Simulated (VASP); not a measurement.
A run of VASP 6.6.1 is set up as follows.

The input INCAR:

```
PREC = Accurate ; ENCUT = 600
EDIFF = 1E-6 ; ISMEAR = 0
SIGMA = 0.1 ; LREAL = False
LASPH = True ; NELM = 60
ALGO = Normal ; ISIF = 3
LWAVE = False ; LCHARG = False
GGA = PE ; IBRION = 2
NSW = 100 ; EDIFFG = -0.01
```

Contents of KPOINTS:

```
Automatic mesh
0
Gamma
  12 12 8
```

The input POSCAR:

```
Ti2B3
1.0
    3.2102102141      0.0000000000      0.0000000000
    0.0000000000      3.2102102141      0.0000000000
    0.0000000000      0.0000000000      4.8482178368
Ti B
2 3
Direct
    0.5000000000      0.0000000000      0.6866197389
    0.0000000000      0.5000000000      0.3133802611
    0.5000000000      0.5000000000      0.0000000000
    0.0000000000      0.5000000000      0.8011987632
    0.5000000000      0.0000000000      0.1988012368
```

Potentials or basis: VASP PAW PBE potentials, release 64 (Ti_sv, B).

Run with:

```bash
$ cat potpaw_PBE.64/Ti_sv/POTCAR potpaw_PBE.64/B/POTCAR > POTCAR
$ mpirun -np 1 vasp_std > vasp.out
```

Problem. Estimate the relaxed volume.

Solution. 10.00 Å³/atom.

Problem. What does it give for the band gap on the k mesh?

Solution. Zero (an odd number of electrons rules out a gap without spin polarisation).

Final structure:
```
Ti B
1.0
     3.21145    0.00000    0.00000
     0.00000    3.21145    0.00000
     0.00000    0.00000    4.84917
Ti B
2 3
Direct
  0.50000 0.00000 0.68716
  0.00000 0.50000 0.31284
  0.50000 0.50000 0.00000
  0.00000 0.50000 0.79965
  0.50000 0.00000 0.20035
```

Caveat: an odd number of electrons without spin polarisation forces a metal; a magnetic or distorted state may lie lower.

Time and hardware: the PBE cell relaxation behind this (5 atoms in its input) needed 4 min of wall time on one MPI rank of Intel Xeon 6975P-C (Granite Rapids). The host was shared with other jobs, which can slow a run.
